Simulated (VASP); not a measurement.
# Al15N15O (a cell with a defect) in VASP: a series of runs

Al15N15O (a cell with a defect) is run at these levels: PBE; tasks: single point.

Program: VASP 6.6.1. These are calculated values, not measurements. Logs are shortened: lines on timing, memory, paths and dates and some standing lists are left out, and cuts for length are marked.

### Step 1. The cell of the first run

The cell holds a defect, 31 atoms: a = 6.260 Å, b = 6.260 Å, c = 10.035 Å, α = 90.00°, β = 90.00°, γ = 120.00°.

### Step 2. Single point, PBE

Contents of INCAR:

```
SYSTEM = Al15N15O
ALGO = Normal ; EDIFF = 1E-7
ENCUT = 520 ; GGA = PE
ISIF = 2 ; ISMEAR = 0
LASPH = .TRUE. ; LCHARG = .FALSE.
LREAL = Auto ; LWAVE = .FALSE.
NBANDS = 84 ; NELM = 100
PREC = Accurate ; SIGMA = 0.01
```

Contents of KPOINTS:

```
Automatic mesh
0
Gamma
  1 1 1
  0.25 0.25 0.25
```

Contents of POSCAR:

```
Al15N15O
1.0
    6.2595139128      0.0000000578      0.0000000000
   -3.1297570064      5.4208980350      0.0000000000
    0.0000000000      0.0000000000     10.0348065929
Al O N
15 1 15
Direct
    0.3288431937      0.1713945077      0.2518704495
    0.3284545480      0.1715625235      0.7510502711
    0.1642186799      0.3357551597      0.9997101441
    0.3461558176      0.6815884301      0.2448939279
    0.1817722137      0.8505488011      0.5025220743
    0.3299279358      0.6574114950      0.7498933910
    0.1683155783      0.8362426836      1.0008603188
    0.8184101748      0.1540824125      0.2446346482
    0.6497135539      0.3182110854      0.5023576064
    0.8425487486      0.1699592259      0.7500101162
    0.6637450847      0.3318240848      1.0008325186
    0.8360016706      0.6644350238      0.2470588292
    0.6891285104      0.8111826870      0.5166673918
    0.8396000345      0.6603500072      0.7530558793
    0.6682534278      0.8316557574      0.9948391613
    0.3295482736      0.1705584576      0.4358000514
    0.1619783699      0.3379370031      0.1987216454
    0.3309486995      0.1689510905      0.9432521521
    0.1673575158      0.3326097599      0.6971678455
    0.4286232690      0.7986563845      0.4249573404
    0.1691520142      0.8381222232      0.1908327587
    0.3320853331      0.6706781685      0.9426192053
    0.1733207420      0.8352066454      0.6889562292
    0.7007393336      0.0708883012      0.4243536531
    0.6621036227      0.3314264285      0.1907713922
    0.8290963471      0.1677939603      0.9426870775
    0.6647266131      0.3263157751      0.6888654008
    0.8472097317      0.6528756577      0.4396075601
    0.6733713788      0.8268553175      0.1824519149
    0.8350145839      0.6648682668      0.9403778241
    0.6729683297      0.8267193452      0.6987035315
```

Potentials or basis: VASP PAW PBE potentials, release 64 (Al, O, N).

The run is started by

```
$ cat potpaw_PBE.64/Al/POTCAR potpaw_PBE.64/O/POTCAR potpaw_PBE.64/N/POTCAR > POTCAR
$ mpirun -np 1 vasp_std > vasp.out
```

OUTCAR:

```text
SYSTEM = Al15N15O
   EDIFF = 1E-7
   ENCUT = 520
   GGA = PE
   ISIF = 2
   ISMEAR = 0
   LASPH = .TRUE.
   LREAL = Auto
   NELM = 100
   PREC = Accurate

 ion  position               nearest neighbor table
   1  0.329  0.171  0.252-  16 1.85  17 1.88  21 1.91  25 1.91   9 3.06   5 3.06   3 3.10  11 3.11
                             7 3.11   8 3.12   4 3.12  12 3.13  12 3.13   4 3.14   8 3.14
   2  0.328  0.172  0.751-  19 1.83  27 1.93  23 1.93  18 1.93  10 3.04   6 3.04   5 3.04   9 3.04
                             3 3.07  11 3.10   7 3.10  14 3.13  14 3.13   6 3.22  10 3.22
   3  0.164  0.336  1.000-  18 1.89  22 1.90  26 1.90  17 2.00  10 3.05   6 3.05   2 3.07   8 3.09
                             4 3.09   1 3.10   7 3.12  11 3.12  15 3.13  15 3.13  11 3.14   7 3.14
   4  0.346  0.682  0.245-  29 1.88  21 1.89  20 1.92  17 1.92   8 2.96   7 3.04  15 3.06   3 3.09
                            12 3.12   1 3.12  12 3.14   1 3.14   5 3.15   8 3.30  13 3.31
   5  0.182  0.851  0.503-  16 1.86  23 1.87  20 1.90  28 1.93   9 2.93  13 2.97   2 3.04   1 3.06
                             6 3.10  14 3.13   4 3.15  12 3.18  13 3.31   9 3.33
   6  0.330  0.657  0.750-  19 1.84  23 1.91  31 1.93  22 1.94   2 3.04  13 3.05  10 3.05   3 3.05
                            15 3.07  14 3.08   5 3.10   7 3.12  14 3.18  10 3.21   2 3.22
   7  0.168  0.836  0.001-  22 1.88  18 1.89  30 1.91  21 1.91   4 3.04  12 3.06  14 3.06   2 3.10
                            11 3.10   1 3.11  15 3.12   3 3.12   6 3.12   3 3.14  15 3.14  11 3.16
   8  0.818  0.154  0.245-  29 1.88  25 1.89  24 1.92  17 1.92   4 2.96  11 3.04  15 3.06   3 3.09
                             1 3.12  12 3.12  12 3.14   1 3.14   9 3.15   4 3.30  13 3.31
   9  0.650  0.318  0.502-  16 1.86  27 1.87  24 1.90  28 1.93   5 2.93  13 2.97   2 3.04   1 3.06
                            10 3.10  14 3.13   8 3.15  12 3.18  13 3.31   5 3.33
  10  0.843  0.170  0.750-  19 1.84  27 1.91  31 1.93  26 1.94   2 3.04  13 3.05   6 3.05   3 3.05
                            15 3.07  14 3.08   9 3.10  11 3.12  14 3.18   6 3.21   2 3.22
  11  0.664  0.332  0.001-  26 1.88  18 1.89  30 1.90  25 1.91   8 3.04  12 3.06  14 3.06   2 3.10
                             7 3.10   1 3.11  15 3.12   3 3.12  10 3.12   3 3.14  15 3.15   7 3.16
  12  0.836  0.664  0.247-  29 1.88  25 1.89  21 1.89  28 1.94   7 3.06  11 3.06  15 3.11   4 3.12
                             8 3.12   1 3.13   1 3.13  13 3.14   8 3.14   4 3.14   5 3.18   9 3.18
  13  0.689  0.811  0.517-  31 1.83  20 1.84  24 1.84  28 1.88  14 2.88   5 2.97   9 2.97  10 3.05
                             6 3.05  12 3.14   9 3.31   5 3.31   4 3.31   8 3.31
  14  0.840  0.660  0.753-  30 1.88  31 1.89  23 1.92  27 1.92  13 2.88  15 3.06  11 3.06   7 3.06
                             6 3.08  10 3.08   5 3.13   9 3.13   2 3.13   2 3.13  10 3.18   6 3.18
  15  0.668  0.832  0.995-  29 1.88  30 1.89  26 1.90  22 1.90  14 3.06   8 3.06   4 3.06  10 3.07
                             6 3.07  12 3.11  11 3.12   7 3.12   3 3.13   3 3.13   7 3.14  11 3.15
  16  0.330  0.171  0.436-   1 1.85   5 1.86   9 1.86
  17  0.162  0.338  0.199-   1 1.88   8 1.92   4 1.92   3 2.00
  18  0.331  0.169  0.943-   7 1.89  11 1.89   3 1.89   2 1.93
  19  0.167  0.333  0.697-   2 1.83   6 1.84  10 1.84
  20  0.429  0.799  0.425-  24 1.70  13 1.84   5 1.90   4 1.92
  21  0.169  0.838  0.191-   4 1.89  12 1.89   7 1.91   1 1.91
  22  0.332  0.671  0.943-   7 1.88  15 1.90   3 1.90   6 1.94
  23  0.173  0.835  0.689-   5 1.87   6 1.91  14 1.92   2 1.93
  24  0.701  0.071  0.424-  20 1.70  13 1.84   9 1.90   8 1.92
  25  0.662  0.331  0.191-   8 1.89  12 1.89  11 1.91   1 1.91
  26  0.829  0.168  0.943-  11 1.88  15 1.90   3 1.90  10 1.94
  27  0.665  0.326  0.689-   9 1.87  10 1.91  14 1.92   2 1.93
  28  0.847  0.653  0.440-  13 1.88   9 1.93   5 1.93  12 1.94
[... 208 lines left out ...]
   LEPSILON=     F    determine dielectric tensor
   LRPA    =     F    only Hartree local field effects (RPA)
 non-spin polarized calculation
 Gauss-broadening in eV      SIGMA  =   0.01
  energy-cutoff  :      520.00
  volume of cell :      340.50
 maximum number of plane-waves:      9148
 NGX is ok and might be reduce to    48
   NGX = 23   NGY = 23   NGZ = 37

 number of electron     126.0000006 magnetization

 Free energy of the ion-electron system (eV)
  ---------------------------------------------------
  ext. energy  EPLUGINS =         0.00000000
  ---------------------------------------------------
  free energy    TOTEN  =      -229.68908955 eV

  energy without entropy =     -229.68908955  energy(sigma->0) =     -229.68908955

 E-fermi :   6.2235     XC(G=0): -10.5810

 val. band max:        6.1239963764   @ k =   0.5000  -0.2500   0.2500
 cond. band min:       8.6844993856   @ k =  -0.2500  -0.2500   0.2500
 fundamental gap:      2.5605030092
 Fermi energy:         6.2235149431

 k-point     1 :       0.2500    0.2500    0.2500
  band No.  band energies     occupation
      1     -12.5552      2.00000
      2     -10.5291      2.00000
      3      -8.9414      2.00000
      4      -8.6411      2.00000
      5      -8.3414      2.00000
      6      -8.2363      2.00000
[... 457 lines left out ...]
     74      12.2844      0.00000
     75      12.3799      0.00000
 [bands above 75 left out]

------------------------ aborting loop because EDIFF is reached ----------------------------------------

  FORCE on cell =-STRESS in cart. coord.  units (eV):
  Direction    XX          YY          ZZ          XY          YZ          ZX
  --------------------------------------------------------------------------------------
  -------------------------------------------------------------------------------------
  Total       -0.3512545     -7.0865597      8.2736131     -5.8133900     -1.1127141      1.9283760
  in kB       -1.6527670    -33.3445744     38.9300477    -27.3538956     -5.2356826      9.0736377
  external PRESSURE =       1.3109021 kB  Pullay stress =       0.0000000 kB

 VOLUME and BASIS-vectors are now :
 -----------------------------------------------------------------------------
  energy-cutoff  :      520.00
  volume of cell :      340.50
      direct lattice vectors                 reciprocal lattice vectors
     6.259513913  0.000000058  0.000000000     0.159756813  0.092235641  0.000000000
    -3.129757006  5.420898035  0.000000000    -0.000000002  0.184471279  0.000000000
     0.000000000  0.000000000 10.034806593     0.000000000  0.000000000  0.099653141

 POSITION                                       TOTAL-FORCE (eV/Angst)
 -----------------------------------------------------------------------------------
      1.52198      0.92911      2.52747         0.074009     -0.043577     -0.019938
      1.51902      0.93002      7.53664         0.107510     -0.063739      0.045235
     -0.02290      1.82009     10.03190        -0.107204      0.057788     -0.007059
      0.03356      3.69482      2.45746         0.104095     -0.123158     -0.047213
     -1.52421      4.61074      5.04271        -0.177245      0.017989      0.004843
      0.00765      3.56376      7.52504         0.092464     -0.097587      0.015169
[... 23 lines left out ...]
      3.14591      3.60418      9.43651         0.209962     -0.109030      0.014263
      1.62502      4.48156      7.01135        -0.136031      0.098054     -0.115556
 -----------------------------------------------------------------------------------
    total drift:                                0.005455     -0.000903      0.021123

  FREE ENERGIE OF THE ION-ELECTRON SYSTEM (eV)
  ---------------------------------------------------
  free  energy   TOTEN  =      -229.6890895471 eV

  energy  without entropy=     -229.6890895471  energy(sigma->0) =     -229.68908955
```

It took 3 min on 1 thread of Intel Xeon 6975P-C (Granite Rapids), shared host; peak memory 0.48 GiB.

What came out:

```
Free energy            : -229.6891 eV
Pressure               : 0.1 GPa
Largest force          : 0.266 eV/Å
Band gap on the k mesh : 2.56 eV
```

Forces in eV/Å, atoms in the order of the input:
```
Al   0.074 -0.044 -0.020
Al   0.108 -0.064  0.045
Al  -0.107  0.058 -0.007
Al   0.104 -0.123 -0.047
Al  -0.177  0.018  0.005
Al   0.092 -0.098  0.015
Al  -0.112  0.081 -0.015
Al   0.154 -0.036 -0.052
Al  -0.105  0.135  0.013
Al   0.132 -0.038  0.005
Al  -0.130  0.047 -0.012
Al   0.107 -0.062  0.036
Al   0.134 -0.077  0.099
Al   0.144 -0.096 -0.013
Al  -0.135  0.073  0.029
O    0.138 -0.080 -0.003
N   -0.198  0.127  0.008
N    0.176 -0.097  0.034
N   -0.234  0.125 -0.019
N   -0.026 -0.103 -0.072
N   -0.179  0.077  0.025
N    0.194 -0.098 -0.021
N   -0.149  0.059  0.042
N    0.078  0.089  0.016
N   -0.152  0.102  0.026
N    0.194 -0.113 -0.022
N   -0.130  0.119  0.043
N    0.064 -0.033  0.012
N   -0.131  0.063 -0.049
N    0.210 -0.109  0.014
N   -0.136  0.098 -0.116
```

Caveat: the k points lie up to 0.58 Å⁻¹ apart.

### Step 3. Single point, PBE, collinear spin

Contents of INCAR:

```
SYSTEM = Al15N15O
PREC = Accurate
ENCUT = 520
EDIFF = 1E-7
ISMEAR = 0
SIGMA = 0.01
LREAL = Auto
LASPH = .True.
NELM = 150
ALGO = Normal
ISIF = 2
LWAVE = .False.
LCHARG = .False.
ISPIN = 2
MAGMOM = 0 0 0 0 0 0 0 0 0 0 0 0 0 0 0 0 0.01 0.01 0.19 0.26 0 0.01 0 0.25 0 0.01 0 0.01 0 0 0
LORBIT = 11
NUPDOWN = 1.0
GGA = PE
NBANDS = 88
NELECT = 127.0
```

KPOINTS is that of step 2.

Contents of POSCAR:

```
Al15N15O
1.0
    6.2595139102      0.0000000601      0.0000000000
   -3.1297570100      5.4208980298      0.0000000000
    0.0000000000      0.0000000000     10.0348065900
Al O N
15 1 15
Direct
    0.3337422060      0.1669133494      0.2518338195
    0.3293952949      0.1706651958      0.7482801178
    0.1652476506      0.3346818808      0.9974653799
    0.3365446694      0.6660887901      0.2541668900
    0.1699258439      0.8320841155      0.4990664715
    0.3306306699      0.6648774629      0.7462861452
    0.1670807430      0.8345691024      1.0008723257
    0.8338379121      0.1636096663      0.2540993459
    0.6680498695      0.3299686173      0.4990580010
    0.8351604387      0.1693610195      0.7463569974
    0.6653845316      0.3330696919      1.0009310268
    0.8340170295      0.6664767841      0.2500167301
    0.6683809859      0.8312116821      0.5029795773
    0.8330364587      0.6670905897      0.7492664088
    0.6658701969      0.8341866184      0.9987928740
    0.3442140589      0.1559830007      0.4336437566
    0.1687509733      0.3313918555      0.1904093895
    0.3320436579      0.1676446188      0.9409330702
    0.1656012600      0.3344756164      0.7038160116
    0.3538559775      0.6990968757      0.4371433961
    0.1686958950      0.8327343163      0.1905490954
    0.3319087515      0.6713306110      0.9402953514
    0.1678313896      0.8365869707      0.6884123502
    0.7993930455      0.1449055214      0.4368128037
    0.6680014726      0.3321976266      0.1904900035
    0.8285085608      0.1680938394      0.9404114537
    0.6636274655      0.3322169716      0.6884561639
    0.8344402598      0.6654206615      0.4396743393
    0.6698263999      0.8301645677      0.1869978621
    0.8324623830      0.6676186887      0.9395492811
    0.6678672787      0.8319503619      0.6933158708
```

Potentials or basis: VASP PAW PBE potentials, release 64 (Al, O, N).

The run is started by

```
$ cat potpaw_PBE.64/Al/POTCAR potpaw_PBE.64/O/POTCAR potpaw_PBE.64/N/POTCAR > POTCAR
$ mpirun -np 1 vasp_std > vasp.out
```

Wall time 6.8 min (1 thread of Intel Xeon 6975P-C (Granite Rapids), shared host); peak memory 0.7 GiB.

The run converged. Its results:

```
Free energy                                           : -223.5596 eV
Largest force                                         : 0.292 eV/Å
Net moment                                            : 1.00 μB per cell
Site moments                                          : Al +0.00, -0.00, -0.01 (each value once); O +0.00; N +0.01, +0.13, +0.26, +0.00, -0.00 (each value once) μB
Valence electrons inside the program's atomic spheres : Al 0.80, 0.82, 0.81, 0.84 (each value once); O 5.13; N 3.83, 3.85, 3.80, 3.84, 3.86 (each value once)
```

Forces in eV/Å, atoms in the order of the input:
```
Al   0.086 -0.059 -0.032
Al  -0.026  0.019  0.026
Al  -0.120  0.070 -0.122
Al   0.099 -0.061 -0.152
Al  -0.198  0.136  0.096
Al   0.097 -0.256  0.051
Al  -0.094  0.089 -0.036
Al   0.119 -0.064 -0.170
Al  -0.224  0.108  0.105
Al   0.272  0.038  0.050
Al  -0.127  0.034 -0.053
Al   0.111 -0.052 -0.005
Al   0.133 -0.104  0.238
Al   0.153 -0.092  0.015
Al  -0.147  0.077 -0.038
O    0.177 -0.112  0.002
N   -0.206  0.115  0.082
N    0.238 -0.115  0.095
N   -0.183  0.097  0.029
N    0.022 -0.151 -0.119
N   -0.165  0.061  0.048
N    0.192 -0.061  0.046
N   -0.153  0.068  0.006
N    0.159  0.103 -0.099
N   -0.149  0.078  0.054
N    0.157 -0.133  0.033
N   -0.144  0.098 -0.001
N    0.085 -0.046 -0.041
N   -0.165  0.103  0.063
N    0.175 -0.102  0.015
N   -0.174  0.116 -0.185
```

Caveat: the k points lie up to 0.58 Å⁻¹ apart; the cell carries a net charge on a neutralising background, which shifts energy and pressure; the cell is charged against a uniform background, so pressure and absolute levels hang on convention; the total moment is fixed, so each spin has its own Fermi level and the state may be an excited one.
